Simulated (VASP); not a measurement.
# InBiSe4 (I-4) in VASP: single point with PBE

Aim: the single point of InBiSe4 with PBE.

All numbers are computed with VASP 6.6.1; they aren't measurements. Logs are shortened: lines on timing, memory, paths and dates and some standing lists are left out, and cuts for length are marked.

### 1 The cell of the first run

Symmetry: I-4, No. 82, tetragonal system. Conventional cell: a = 6.299 Å, b = 6.299 Å, c = 10.334 Å, α = 90.00°, β = 90.00°, γ = 90.00°. Within 3.5 Å of In (site symmetry -4) lie 4 Se at 2.63 Å. Bi (site symmetry -4) has 4 Se at 2.66 Å within 3.5 Å. Se (site symmetry 1) has 1 In at 2.63 Å and 1 Bi at 2.66 Å and 2 Se at 3.64 Å within 3.7 Å.

### 2 Single point, PBE

INCAR reads:

```
ALGO = Normal
EDIFF = 1E-6
ENCUT = 500
GGA = PE
GGA_COMPAT = F
ISIF = 2
ISMEAR = 0
LASPH = T
LCHARG = F
LREAL = F
LWAVE = F
NBANDS = 35
NELM = 120
PREC = Accurate
SIGMA = 0.15
```

KPOINTS reads:

```
k-points
0
Gamma
  3 3 3
```

POSCAR reads:

```
InBiSe4
1.0
   -3.1496525586      3.1496525586      5.1669005460
    3.1496525586     -3.1496525586      5.1669005460
    3.1496525586      3.1496525586     -5.1669005460
In Bi Se
1 1 4
Direct
    0.2500000000      0.7500000000      0.5000000000
    0.0000000000      0.0000000000      0.0000000000
    0.8791626738      0.3712337760      0.9616727327
    0.4095610433      0.9174899411      0.0383272673
    0.6287662240      0.5904389567      0.5079288978
    0.0825100589      0.1208373262      0.4920711022
```

Potentials or basis: VASP PAW PBE potentials, release 64 (In_d, Bi_d, Se).

Command:

```console
$ cat potpaw_PBE.64/In_d/POTCAR potpaw_PBE.64/Bi_d/POTCAR potpaw_PBE.64/Se/POTCAR > POTCAR
$ mpirun -np 1 vasp_std > vasp.out
```

OUTCAR:

```text
EDIFF = 1E-6
   ENCUT = 500
   GGA = PE
   ISIF = 2
   ISMEAR = 0
   LASPH = T
   LREAL = F
   NELM = 120
   PREC = Accurate

 ion  position               nearest neighbor table
   1  0.250  0.750  0.500-   4 2.63   6 2.63   3 2.63   5 2.63
   2  0.000  0.000  0.000-   3 2.66   5 2.66   4 2.66   6 2.66
   3  0.879  0.371  0.962-   1 2.63   2 2.66
   4  0.410  0.917  0.038-   1 2.63   2 2.66
   5  0.629  0.590  0.508-   1 2.63   2 2.66
   6  0.083  0.121  0.492-   1 2.63   2 2.66

  LATTYP: Found a body centered tetragonal cell.
 ALAT       =     6.2993051172
 C/A-ratio  =     1.6404668292

  Lattice vectors:

 A1 = (  -3.1496525586,   3.1496525586,   5.1669005460)
 A2 = (   3.1496525586,  -3.1496525586,   5.1669005460)
 A3 = (   3.1496525586,   3.1496525586,  -5.1669005460)

Analysis of symmetry for initial positions (statically):
=====================================================================
 Subroutine PRICEL returns:
 Original cell was already a primitive cell.

 Routine SETGRP: Setting up the symmetry group for a
 body centered tetragonal supercell.

 Subroutine GETGRP returns: Found  4 space group operations
 (whereof  4 operations were pure point group operations)
 out of a pool of 16 trial point group operations.

The static configuration has the point symmetry S_4 .

Analysis of symmetry for dynamics (positions and initial velocities):
=====================================================================
 Subroutine PRICEL returns:
 Original cell was already a primitive cell.

 Routine SETGRP: Setting up the symmetry group for a
 body centered tetragonal supercell.

 Subroutine GETGRP returns: Found  4 space group operations
 (whereof  4 operations were pure point group operations)
 out of a pool of 16 trial point group operations.

The dynamic configuration has the point symmetry S_4 .

 Subroutine INISYM returns: Found  4 space group operations
 (whereof  4 operations are pure point group operations),
 and found     1 'primitive' translations

----------------------------------------------------------------------------------------

                                     Primitive cell

  volume of cell :     205.0290

  direct lattice vectors                    reciprocal lattice vectors
    -3.149652559  3.149652559  5.166900546     0.000000000  0.158747668  0.096769813
     3.149652559 -3.149652559  5.166900546     0.158747668  0.000000000  0.096769813
     3.149652559  3.149652559 -5.166900546     0.158747668  0.158747668  0.000000000

  length of vectors
     6.821838735  6.821838735  6.821838735     0.185917237  0.185917237  0.224503106

  position of ions in fractional coordinates (direct lattice)
     0.250000000  0.750000000  0.500000000
     0.000000000  0.000000000  0.000000000
     0.879162674  0.371233776  0.961672733
     0.409561043  0.917489941  0.038327267
     0.628766224  0.590438957  0.507928898
     0.082510059  0.120837326  0.492071102

  ion indices of the primitive-cell ions
   primitive index   ion index
                 1           1
                 2           2
                 3           3
                 4           4
                 5           5
                 6           6

----------------------------------------------------------------------------------------

 KPOINTS: k-points

Automatic generation of k-mesh.
 Grid dimensions read from file:
 generate k-points for:    3    3    3

 Generating k-lattice:

  Cartesian coordinates                     Fractional coordinates (reciprocal lattice)
     0.000000000  0.052915889  0.032256604     0.333333333 -0.000000000  0.000000000
     0.052915889  0.000000000  0.032256604    -0.000000000  0.333333333  0.000000000
     0.052915889  0.052915889  0.000000000     0.000000000  0.000000000  0.333333333

  Length of vectors
     0.061972412  0.061972412  0.074834369

  Shift w.r.t. Gamma in fractional coordinates (k-lattice)
     0.000000000  0.000000000  0.000000000

 Subroutine IBZKPT returns following result:
 ===========================================

 Found      6 irreducible k-points:

 Following reciprocal coordinates:
            Coordinates               Weight
  0.000000  0.000000  0.000000      1.000000
  0.333333  0.000000  0.000000      8.000000
  0.333333  0.333333  0.000000      8.000000
 -0.333333  0.333333  0.000000      4.000000
 -0.333333  0.333333  0.333333      4.000000
 -0.333333 -0.333333  0.333333      2.000000
   k-points           NKPTS =      6   k-points in BZ     NKDIM =      6   number of bands    NBANDS=     35
   number of dos      NEDOS =    301   number of ions     NIONS =      6
   total plane-waves  NPLWV = 125000
   dimension x,y,z NGX =    50 NGY =   50 NGZ =   50
   dimension x,y,z NGXF=   100 NGYF=  100 NGZF=  100
   ions per type =               1   1   4
   NGX,Y,Z   is equivalent  to a cutoff of  12.18, 12.18, 12.18 a.u.
   NGXF,Y,Z  is equivalent  to a cutoff of  24.37, 24.37, 24.37 a.u.
 SYSTEM =  unknown system
   PREC   = accura    normal or accurate (medium, high low for compatibility)
   ISTART =      0    job   : 0-new  1-cont  2-samecut
   ICHARG =      2    charge: 1-file 2-atom 10-const
   ISPIN  =      1    spin polarized calculation?
   LNONCOLLINEAR =      F non collinear calculations
   LSORBIT =      F    spin-orbit coupling
   LASPH  =      T    aspherical Exc in radial PAW
   ENCUT  =  500.0 eV  36.75 Ry    6.06 a.u.  12.44 12.44 12.44*2*pi/ulx,y,z
   NELM   =    120;   NELMIN=  2; NELMDL= -5     # of ELM steps
   EDIFF  = 0.1E-05   stopping-criterion for ELM
   LREAL  =      F    real-space projection
   EDIFFG = 0.1E-04   stopping-criterion for IOM
   NSW    =      0    number of steps for IOM
   IBRION =     -1    ionic relax: 0-MD 1-quasi-New 2-CG
   NFREE  =      0    steps in history (QN), initial steepest desc. (CG)
   ISIF   =      2    stress and relaxation
   ISYM   =      2    0-nonsym 1-usesym 2-fastsym
   POTIM  = 0.5000    time-step for ionic-motion
   TEBEG  =    0.0;   TEEND  =   0.0 temperature during run
   PSTRESS=    0.0 pullay stress
   NELECT =      52.0000    total number of electrons
   NUPDOWN=      -1.0000    fix difference up-down
   EMIN   =  10.00;   EMAX   =-10.00  energy-range for DOS
   EFERMI =   0.00;   METHOD = LEGACY
   ISMEAR =     0;   SIGMA  =   0.15  broadening in eV -4-tet -1-fermi 0-gaus
   EFERMI_NEDOS =   21; number of points for ismear=-14 and -15
   IALGO  =     38    algorithm
   IMIX   =      4    mixing-type and parameters
     AMIX     =   0.40;   BMIX     =  1.00
     AMIX_MAG =   1.60;   BMIX_MAG =  1.00
  volume/ion in A,a.u.               =      34.17       230.60
  Fermi-wavevector in a.u.,A,eV,Ry     =   1.036265  1.958257 14.610549  1.073845
  Thomas-Fermi vector in A             =   2.170648
   LORBIT       =      0    0 simple, 1 ext, 2 COOP (PROOUT), +10 PAW based schemes
   GGA     = PE    functional components
   LHFCALC =     F    Hartree Fock is set to
   AEXX    =    0.0000 exact exchange contribution
   IVDW    =     0    specifies the selected vdW correction
   LEPSILON=     F    determine dielectric tensor
   LRPA    =     F    only Hartree local field effects (RPA)
 non-spin polarized calculation
 Gauss-broadening in eV      SIGMA  =   0.15
  energy-cutoff  :      500.00
  volume of cell :      205.03
 maximum number of plane-waves:      5263
 NGX is ok and might be reduce to    50

 number of electron      52.0000006 magnetization

 Free energy of the ion-electron system (eV)
  ---------------------------------------------------
  ext. energy  EPLUGINS =         0.00000000
  ---------------------------------------------------
  free energy    TOTEN  =       -21.15606642 eV

  energy without entropy =      -21.15553996  energy(sigma->0) =      -21.15580319

 E-fermi :   2.0363     XC(G=0):  -8.2000

 val. band max:        1.7224166841   @ k =   0.0000   0.0000   0.0000
 cond. band min:       2.3087755944   @ k =  -0.3333  -0.3333   0.3333
 fundamental gap:      0.5863589103
 Fermi energy:         2.0362842239

 k-point     1 :       0.0000    0.0000    0.0000
  band No.  band energies     occupation
      1     -21.1579      2.00000
      2     -21.1547      2.00000
      3     -21.1547      2.00000
      4     -21.1064      2.00000
      5     -21.0969      2.00000
      6     -12.3418      2.00000
[... 27 lines left out ...]
     34       8.2255      0.00000
     35       8.2255      0.00000

 k-point     2 :       0.3333    0.0000    0.0000
  band No.  band energies     occupation
      1     -21.1579      2.00000
      2     -21.1546      2.00000
      3     -21.1546      2.00000
      4     -21.1064      2.00000
      5     -21.0969      2.00000
      6     -12.3609      2.00000
[... 27 lines left out ...]
     34       7.7840      0.00000
     35       8.8350      0.00000

 k-point     3 :       0.3333    0.3333    0.0000
  band No.  band energies     occupation
      1     -21.1579      2.00000
      2     -21.1547      2.00000
      3     -21.1546      2.00000
      4     -21.1063      2.00000
      5     -21.0969      2.00000
      6     -12.3683      2.00000
[... 27 lines left out ...]
     34       7.7332      0.00000
     35       8.7640      0.00000

 k-point     4 :      -0.3333    0.3333    0.0000
  band No.  band energies     occupation
      1     -21.1579      2.00000
      2     -21.1548      2.00000
      3     -21.1545      2.00000
      4     -21.1063      2.00000
      5     -21.0969      2.00000
      6     -12.3547      2.00000
[... 27 lines left out ...]
     34       8.4457      0.00000
     35       8.7144      0.00000

 k-point     5 :      -0.3333    0.3333    0.3333
  band No.  band energies     occupation
      1     -21.1579      2.00000
      2     -21.1546      2.00000
      3     -21.1545      2.00000
      4     -21.1064      2.00000
      5     -21.0969      2.00000
      6     -12.3824      2.00000
[... 27 lines left out ...]
     34       7.9273      0.00000
     35       8.5488      0.00000

 k-point     6 :      -0.3333   -0.3333    0.3333
  band No.  band energies     occupation
      1     -21.1578      2.00000
      2     -21.1545      2.00000
      3     -21.1545      2.00000
      4     -21.1064      2.00000
      5     -21.0969      2.00000
      6     -12.3851      2.00000
[... 27 lines left out ...]
     34       8.3147      0.00000
     35       8.3147      0.00000

------------------------ aborting loop because EDIFF is reached ----------------------------------------

  FORCE on cell =-STRESS in cart. coord.  units (eV):
  Direction    XX          YY          ZZ          XY          YZ          ZX
  --------------------------------------------------------------------------------------
  -------------------------------------------------------------------------------------
  Total        0.0253634      0.0253634      0.5964752     -0.0000011      0.0000000      0.0000000
  in kB        0.1981998      0.1981998      4.6610912     -0.0000087      0.0000000      0.0000000
  external PRESSURE =       1.6858303 kB  Pullay stress =       0.0000000 kB

 VOLUME and BASIS-vectors are now :
 -----------------------------------------------------------------------------
  energy-cutoff  :      500.00
  volume of cell :      205.03
      direct lattice vectors                 reciprocal lattice vectors
    -3.149652559  3.149652559  5.166900546     0.000000000  0.158747668  0.096769813
     3.149652559 -3.149652559  5.166900546     0.158747668  0.000000000  0.096769813
     3.149652559  3.149652559 -5.166900546     0.158747668  0.158747668  0.000000000

 POSITION                                       TOTAL-FORCE (eV/Angst)
 -----------------------------------------------------------------------------------
      3.14965     -0.00000      2.58345         0.000000     -0.000000     -0.000000
      0.00000      0.00000      0.00000         0.000000     -0.000000     -0.000000
      1.42914      4.62873      1.49181        -0.025607     -0.033606     -0.033129
      1.72052     -1.47908      6.65871         0.025607      0.033606     -0.033129
      1.47908      1.72052      3.67509        -0.033606      0.025607      0.033129
      1.67057      1.42914     -1.49181         0.033606     -0.025607      0.033129
 -----------------------------------------------------------------------------------
    total drift:                                0.000001      0.000001      0.000001

  FREE ENERGIE OF THE ION-ELECTRON SYSTEM (eV)
  ---------------------------------------------------
  free  energy   TOTEN  =       -21.1560664215 eV

  energy  without entropy=      -21.1555399558  energy(sigma->0) =      -21.15580319
```

It took 58 s on 1 thread of Intel Xeon 8481C, shared host; peak memory 0.35 GiB.

What came out:

```yaml
Free_energy: -21.1561 eV
Pressure: 0.2 GPa
Largest_force: 0.054 eV/Å
Band_gap_on_the_k_mesh: 0.59 eV (least direct gap 0.73 eV)
```

Forces in eV/Å, atoms in the order of the input:
```
In   0.000  0.000  0.000
Bi   0.000  0.000  0.000
Se  -0.026 -0.034 -0.033
Se   0.026  0.034 -0.033
Se  -0.034  0.026  0.033
Se   0.034 -0.026  0.033
```

Levels at points of the mesh, in eV from the valence-band top:
```csv
k point,band 24,band 25,band 26,band 27,band 28,band 29
"(0.00, 0.00, 0.00)",-0.05,-0.05,0.00,0.73,2.06,2.88
```

Caveat: spin-orbit coupling is left out, which moves the levels of the heavy elements. A k mesh can miss the band edges.
